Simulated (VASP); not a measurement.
Wanted: the native input for a VASP 6.6.1 run.

| Property | Result |
| --- | --- |
| Task | single point |
| Functional | PBE |
| Potentials or basis | VASP PAW PBE potentials, release 64 (Sn_d, Ge_d, Te) |
| Cutoff | 520 eV |
| k mesh | 6 × 6 × 1 |
| Occupations | gaussian, width 0.1 eV |
| Spin | no spin polarisation |
| Dipole correction | no |
| Further INCAR settings | ALGO = Normal; EDIFF = 1e-06; NBANDS = 72 |

The structure of SnGe2Te3 lies in POSCAR:

```
SnGe2Te3
1.0
    4.3121586854     -0.0007989913      0.0016954514
   -2.1567733909      3.7339516412     -0.0022903158
    0.0094059718     -0.0114598275     22.4151081044
Sn Ge Te
2 4 6
Direct
    0.3338622487      0.6673172311      0.1692702856
    0.3323534152      0.6649782216      0.6691681873
   -0.0021330319     -0.0036114766      0.4984190053
    0.0015044301      0.0043481918      0.9984779925
    0.6664856323      0.3300710442      0.3395028247
    0.6679858946      0.3345337078      0.8394267271
    0.0005771646      0.0011594682      0.2451900005
   -0.0006551950     -0.0008435260      0.7449947806
    0.6678810814      0.3375973137      0.0625757900
    0.6648327139      0.3312303373      0.5625145207
    0.3328204273      0.6648084989      0.4038204441
    0.3344852191      0.6684109878      0.9036394416
```

One way to write it, as run:

INCAR

```
SYSTEM = SnGe2Te3
  ALGO = Normal
  EDIFF = 1E-6
  ENCUT = 520
  GGA = PE
  ISIF = 2
  ISMEAR = 0
  LASPH = .True.
  LCHARG = .False.
  LREAL = .False.
  LWAVE = .False.
  NBANDS = 72
  NELM = 100
  PREC = Accurate
  SIGMA = 0.1
```

KPOINTS

```
k-points
0
Gamma
  6 6 1
  0 0 0
```

Potentials or basis: VASP PAW PBE potentials, release 64 (Sn_d, Ge_d, Te).

Launch:

```sh
$ cat potpaw_PBE.64/Sn_d/POTCAR potpaw_PBE.64/Ge_d/POTCAR potpaw_PBE.64/Te/POTCAR > POTCAR
$ mpirun -np 1 vasp_std > vasp.out
```

It gave:

- Pressure: -0.1 GPa
- Largest force: 0.015 eV/Å
- Band gap on the k mesh: 0.66 eV

Caveat: spin-orbit coupling is left out, which moves the levels of the heavy elements.

Run time: 11 min on 1 thread of Intel(R) Xeon(R) Processor (Emerald Rapids), on a shared host, peak memory 0.69 GiB.
